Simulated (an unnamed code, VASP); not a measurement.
## ZrC: VASP beside the unnamed code

```
Zr C
1.0
     0.00000    2.36500    2.36500
     2.36500    0.00000    2.36500
     2.36500    2.36500    0.00000
Zr C
1 1
Direct
  0.50000 0.50000 0.50000
  0.00000 0.00000 0.00000
```

Alike in both runs: task relaxation of cell and atoms; functional LDA; k mesh 11 × 11 × 11; occupations fermi-dirac, width 0.1 eV; no spin polarisation.

|  | VASP | unnamed code |
| --- | --- | --- |
| version | VASP 6.6.1 | unnamed code |
| potentials or method | VASP PAW LDA potentials, release 64 (Zr_sv, C) | PAW plane waves |
| plane-wave cutoff (eV) | 600 | 420 |
| valence electrons in the cell | 16 | 16 |

The unnamed code gave:

| Quantity | Value |
| --- | --- |
| gap on the k mesh at the Fermi level, each at its own relaxed structure (eV) | none |
| relaxed volume (Å³/atom) | 12.51 |
| relaxed length of the cell vector where the two differ most in proportion (Å) | 3.283 |

Estimate VASP's values.

gap on the k mesh at the Fermi level, each at its own relaxed structure (eV): none; relaxed volume (Å³/atom): 12.53; relaxed length of the cell vector where the two differ most in proportion (Å): 3.285.

The unnamed code warns that its potentials were made for another functional, while VASP's fit it. LDA's correlation is that of Perdew and Zunger in VASP and of Perdew and Wang (1992) in the unnamed code. A gap of «none» marks a metal or a gap that the smearing closes.

How long it took:

- unnamed code: 4.2 s of wall time on 2 threads of an Intel Xeon Platinum 8488C (Sapphire Rapids), started by `dft run input.yaml --threads 2 --pin off --max-ram 5632MiB --backend cpu --events-out ev --progress --plain --runs-dir out`.

Each time is that of a single run on a shared host, so it is rough. The unnamed code's time covers its whole relaxation, of 8 steps. The unnamed code was a development build. These times show the scale of the cost.
